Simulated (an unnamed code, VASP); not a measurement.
**One calculation of VN2, two programs**

INCAR

```
ALGO = Normal ; EDIFF = 1E-6
ENCUT = 520 ; GGA = PE
ISIF = 2 ; ISMEAR = 0
LASPH = T ; LCHARG = T
LELF = T ; LREAL = F
LVHAR = T ; LWAVE = F
NBANDS = 32 ; NELM = 80
PREC = Accurate ; SIGMA = 0.15
```

KPOINTS

```
k-points
0
Gamma
  16 16 16
```

Contents of POSCAR:

```
VN2
1.0
   -2.2610164389      2.2610164389      2.4842410755
    2.2610164389     -2.2610164389      2.4842410755
    2.2610164389      2.2610164389     -2.4842410755
V N
2 4
Direct
    0.2500000000      0.2500000000      0.0000000000
    0.7500000000      0.7500000000      0.0000000000
    0.1135731475      0.6135731475      0.7271462950
    0.6135731475      0.8864268525      0.5000000000
    0.8864268525      0.3864268525      0.2728537050
    0.3864268525      0.1135731475      0.5000000000
```

Input for the unnamed code:

```yaml
crystal:
  lattice:
    - [-2.2610164389, 2.2610164389, 2.4842410755]
    - [2.2610164389, -2.2610164389, 2.4842410755]
    - [2.2610164389, 2.2610164389, -2.4842410755]
  atoms:
    - { symbol: V, position: [0.25, 0.25, 0.0] }
    - { symbol: V, position: [0.75, 0.75, 0.0] }
    - { symbol: "N", position: [0.1135731475, 0.6135731475, 0.727146295] }
    - { symbol: "N", position: [0.6135731475, 0.8864268525, 0.5] }
    - { symbol: "N", position: [0.8864268525, 0.3864268525, 0.272853705] }
    - { symbol: "N", position: [0.3864268525, 0.1135731475, 0.5] }
basis:
  ecutwfc: 420
kpoints:
  mp_grid: { grid: [16, 16, 16] }
hamiltonian:
  xc: pbe
scf:
  occupations: { method: gaussian, width: 0.15 }
output:
  forces: true
  stress: true
  eigenvalues: true
```

Change from the starting cell: strain +0.050 along x and y, +0.000 along z, atoms carried along.

Alike in both runs: task single point; functional PBE; k mesh 16 × 16 × 16; occupations gaussian, width 0.15 eV; no spin polarisation.

```csv
,VASP,unnamed code
version,VASP 6.6.1,unnamed code
potentials or method,"VASP PAW PBE potentials, release 64 (V_sv, N)","scalar-relativistic, plane waves, PAW"
plane-wave cutoff (eV),520,420
valence electrons in the cell,46,46
```

|  | VASP | unnamed code | unnamed code less VASP |
| --- | --- | --- | --- |
| gap on the k mesh at the Fermi level (eV) | none | none | - |
| pressure (GPa) | -26.6 | -27.1 | -0.43 |
| traceless stress, the component that is largest in VASP (GPa) | 19.12 | 19.26 | +0.140 |
| rms of the force components (eV/Å) | 0.331 | 0.349 | +0.0175 |

Atom by atom the forces differ by 0.017 eV/Å (rms over components). A gap of «none» marks a metal or a gap that the smearing closes. The functional is the same, so the differences come from potentials, cutoffs and numerics.

How long it took:

- unnamed code: 6 s of wall time on 2 threads of an Intel Xeon 6975P-C (Granite Rapids), started by `dft run input.yaml --threads 2 --pin off --max-ram 5120MiB --backend cpu --events-out ev --progress --plain --runs-dir out`.

Each run was timed once on a host shared with other jobs, which can slow it. A run may also have computed things that aren't shown. The unnamed code was a development build. These times show the scale of the cost.
